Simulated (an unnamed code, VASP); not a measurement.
**W: VASP beside the unnamed code**

Contents of INCAR:

```
SYSTEM = W
PREC = Accurate ; ENCUT = 520
EDIFF = 1E-7 ; ISMEAR = 0
SIGMA = 0.15 ; LREAL = .FALSE.
LASPH = .TRUE. ; NELM = 80
ALGO = Fast ; ISIF = 2
LWAVE = .FALSE. ; LCHARG = .FALSE.
GGA = CA ; NBANDS = 13
```

KPOINTS

```
Automatic mesh
0
G
  20 20 20
  0 0 0
```

File POSCAR:

```
W
1.0
   -1.6202950308      1.5837588126      1.5837588126
    1.5837588126     -1.6202950308      1.5837588126
    1.5837588126      1.5837588126     -1.6202950308
W
1
Direct
    0.0000000000      0.0000000000      0.0000000000
```

Input for the unnamed code:

```yaml
crystal:
  lattice:
    - [-1.6202950308, 1.5837588126, 1.5837588126]
    - [1.5837588126, -1.6202950308, 1.5837588126]
    - [1.5837588126, 1.5837588126, -1.6202950308]
  atoms:
    - { symbol: W, position: [0.0, 0.0, 0.0] }
basis:
  ecutwfc: 420
kpoints:
  mp_grid: { grid: [20, 20, 20] }
hamiltonian:
  xc: lda
  pseudopotentials: { kind: paw, paw: { folder: soft_1 } }
scf:
  occupations: { method: gaussian, width: 0.15 }
output:
  forces: true
  stress: true
  eigenvalues: true
```

Change from the starting cell: equal engineering shear yz, xz and xy -0.0233, equal normal strain along x, y and z +0.0100.

Alike in both runs: task single point; functional LDA; k mesh 20 × 20 × 20; occupations gaussian, width 0.15 eV; no spin polarisation.

|  | VASP | unnamed code |
| --- | --- | --- |
| version | VASP 6.6.1 | unnamed code |
| potentials or method | VASP PAW LDA potentials, release 64 (W_sv) | scalar-relativistic, plane waves, PAW |
| plane-wave cutoff (eV) | 520 | 420 |
| valence electrons in the cell | 14 | 14 |

|  | VASP | unnamed code | unnamed code less VASP |
| --- | --- | --- | --- |
| gap on the k mesh at the Fermi level (eV) | none | none | - |
| pressure (GPa) | -7.5 | -9.2 | -1.68 |
| traceless stress, the component that is largest in VASP (GPa) | 3.51 | 3.45 | -0.061 |

The unnamed code warns that its potentials were made for another functional, while VASP's fit it. LDA's correlation is that of Perdew and Zunger in VASP and of Perdew and Wang (1992) in the unnamed code. A gap of «none» marks a metal or a gap that the smearing closes.

Neither program's run includes spin-orbit coupling.

Run times:

- unnamed code: 9.4 s of wall time on 1 thread of an Arm Neoverse V1, started by `dft run input.yaml --threads 1 --pin off --max-ram 2048MiB --backend cpu --events-out ev --progress --plain --runs-dir out`.

Each run was timed once on a host shared with other jobs, which can slow it. A time includes anything else that the run computed. The unnamed code was a development build.
